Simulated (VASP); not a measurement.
Runs of VASP 6.6.1 on ZrN. Symmetry: Fm-3m, No. 225, cubic system. The conventional cell has a = 4.585 Å, b = 4.585 Å, c = 4.585 Å, α = 90.00°, β = 90.00°, γ = 90.00°. Within 3.0 Å of Zr (site symmetry m-3m) lie 6 N at 2.29 Å. Within 3.0 Å of N (site symmetry m-3m) lie 6 Zr at 2.29 Å. 

| fixed moment (μB) | pressure (GPa) | moment (μB) |
| --- | --- | --- |
| 0.5 | -8.1 | 0.50 |
| 0.125 | -9.6 | 0.12 |
| 0.625 | (a) | 0.62 |
| 0.875 | -4.9 | 0.88 |

Alike in all rows: task single point; level LDA; potentials or basis VASP PAW LDA potentials, release 64 (Zr_sv, N); spin collinear; cell as given; k mesh 18 × 18 × 18; cutoff (eV) 600; smearing gaussian 0.15 eV.

Q: Estimate the missing entries.

A: (a) -7.2.

Caveats: the cell stands under tension; the total moment is fixed, so each spin has its own Fermi level and the state may be an excited one.

Time and hardware: 4 timed runs behind this (LDA single point; inputs of 2 atoms) took 4.1 to 5.6 min of wall time each, on one MPI rank of virtual AMD Turin. Launch command: `mpirun -np 1 vasp_std > vasp.out`. The hosts were shared with other jobs.
